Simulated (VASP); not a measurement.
Input of a VASP 6.6.1 run:

The input INCAR:

```
PREC = Accurate
ENCUT = 520
EDIFF = 1E-7
ISMEAR = 0
SIGMA = 0.02
LREAL = F
LASPH = T
NELM = 120
ALGO = Normal
ISIF = 2
LWAVE = F
LCHARG = F
GGA = PE
IBRION = 2
NSW = 60
EDIFFG = -0.01
GGA_COMPAT = F
NELMIN = 4
KPAR = 4
```

KPOINTS

```
regular mesh
0
Gamma
  6 6 6
```

POSCAR

```
Hf3N4
1.0
   -3.3505000000      3.3505000000      3.3505000000
    3.3505000000     -3.3505000000      3.3505000000
    3.3505000000      3.3505000000     -3.3505000000
Hf N
6 8
Direct
    0.2500000000      0.6250000000      0.3750000000
    0.3750000000      0.2500000000      0.6250000000
    0.7500000000      0.8750000000      0.1250000000
    0.1250000000      0.7500000000      0.8750000000
    0.6250000000      0.3750000000      0.2500000000
    0.8750000000      0.1250000000      0.7500000000
    0.1260000000      0.1260000000      0.1260000000
    0.8740000000      0.5000000000      0.0000000000
    0.5000000000      0.0000000000      0.3740000000
    0.0000000000      0.8740000000      0.5000000000
    0.3740000000      0.5000000000      0.0000000000
    0.6260000000      0.6260000000      0.6260000000
    0.0000000000      0.3740000000      0.5000000000
    0.5000000000      0.0000000000      0.8740000000
```

Potentials or basis: VASP PAW PBE potentials, release 64 (Hf_pv, N).

The run is started by

```bash
$ cat potpaw_PBE.64/Hf_pv/POTCAR potpaw_PBE.64/N/POTCAR > POTCAR
$ mpirun -np 4 vasp_std > vasp.out
```

(1) Estimate the band gap on the k mesh.

(2) What does it give for the energy gained by relaxing?

Answers

(1) 1.04 eV.

(2) 3.7 meV/atom.

Caveat: spin-orbit coupling is left out, which moves the levels of the heavy elements.

Run time: a run of the PBE relaxation behind this (14 atoms in its input) took 2.6 min of wall time on 4 MPI ranks of Intel Xeon Platinum 8259CL (Skylake/Cascade Lake). The host was shared with other jobs, which can slow a run.
